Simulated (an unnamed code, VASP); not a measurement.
# One calculation of Sr5AlO2, two programs

File INCAR:

```
SYSTEM = Sr5AlO2
PREC = Accurate ; ENCUT = 1340
EDIFF = 1E-7 ; ISMEAR = 0
SIGMA = 0.2 ; LREAL = .FALSE.
LASPH = .TRUE. ; NELM = 120
ALGO = Normal ; ISIF = 3
LWAVE = .FALSE. ; LCHARG = .FALSE.
GGA = PE ; IBRION = 2
NSW = 36 ; EDIFFG = -0.08
GGA_COMPAT = .FALSE. ; NELMIN = 4
```

File KPOINTS:

```
Automatic mesh
0
G
  5 5 1
  0 0 0
```

Contents of POSCAR:

```
Sr5AlO2
1.0
    3.4700000000      0.0000000000      0.0000000000
    0.0000000000      3.4700000000      0.0000000000
    0.0000000000      0.0000000000     14.7000000000
Sr Al O
5 1 2
Direct
    0.5000000000      0.5000000000      0.1667000000
    0.5000000000      0.5000000000      0.8333000000
    0.5000000000      0.5000000000      0.5000000000
    0.0000000000      0.0000000000      0.6667000000
    0.0000000000      0.0000000000      0.3333000000
    0.0000000000      0.0000000000      0.0000000000
    0.5000000000      0.5000000000      0.3333000000
    0.5000000000      0.5000000000      0.6667000000
```

Input for the unnamed code:

```yaml
crystal:
  lattice:
    - [3.47, 0.0, 0.0]
    - [0.0, 3.47, 0.0]
    - [0.0, 0.0, 14.7]
  atoms:
    - { symbol: Sr, position: [0.5, 0.5, 0.1667] }
    - { symbol: Sr, position: [0.5, 0.5, 0.8333] }
    - { symbol: Sr, position: [0.5, 0.5, 0.5] }
    - { symbol: Sr, position: [0.0, 0.0, 0.6667] }
    - { symbol: Sr, position: [0.0, 0.0, 0.3333] }
    - { symbol: Al, position: [0.0, 0.0, 0.0] }
    - { symbol: O, position: [0.5, 0.5, 0.3333] }
    - { symbol: O, position: [0.5, 0.5, 0.6667] }
basis:
  ecutwfc: 420
kpoints:
  mp_grid: { grid: [5, 5, 1] }
hamiltonian:
  xc: pbe
scf:
  occupations: { method: gaussian, width: 0.2 }
  lower_state_search: "off"
output:
  forces: true
  stress: true
  eigenvalues: true
relax:
  adjacent_minimum: "off"
  f_tol: 0.08
  max_steps: 16
  cell: { stress_tol: 0.8 }
```

Alike in both runs: task relaxation of cell and atoms; functional PBE; k mesh 5 × 5 × 1; occupations gaussian, width 0.2 eV; no spin polarisation.

```csv
,VASP,unnamed code
version,VASP 6.6.1,unnamed code
potentials or method,"VASP PAW PBE potentials, release 64 (Sr_sv, Al, O_h)","scalar-relativistic, plane waves, PAW"
plane-wave cutoff (eV),1340,420
valence electrons in the cell,65,65
```

```tsv
	VASP	unnamed code	unnamed code less VASP
gap on the k mesh at the Fermi level, each at its own relaxed structure (eV)	none	none	-
relaxed volume (Å³/atom)	27.36	26.97	-0.389
relaxed length of the cell vector where the two differ most in proportion (Å)	14.476	14.767	+0.2913
```

A gap of «none» marks a metal or a gap that the smearing closes.

The k mesh is coarse, so the values compare programs but aren't converged. Noted on VASP's run: the volume moved by over 15 %.

Time and hardware:

- unnamed code: 18 s of wall time on 1 thread of an AMD EPYC 7R43 (Zen 3), started by `dft run input.yaml --threads 1 --pin off --max-ram 2560MiB --backend cpu --events-out ev --progress --plain --runs-dir out`.

Each run was timed once on a host shared with other jobs, which can slow it. The unnamed code's time covers its whole relaxation, of 7 steps. The unnamed code was a development build.
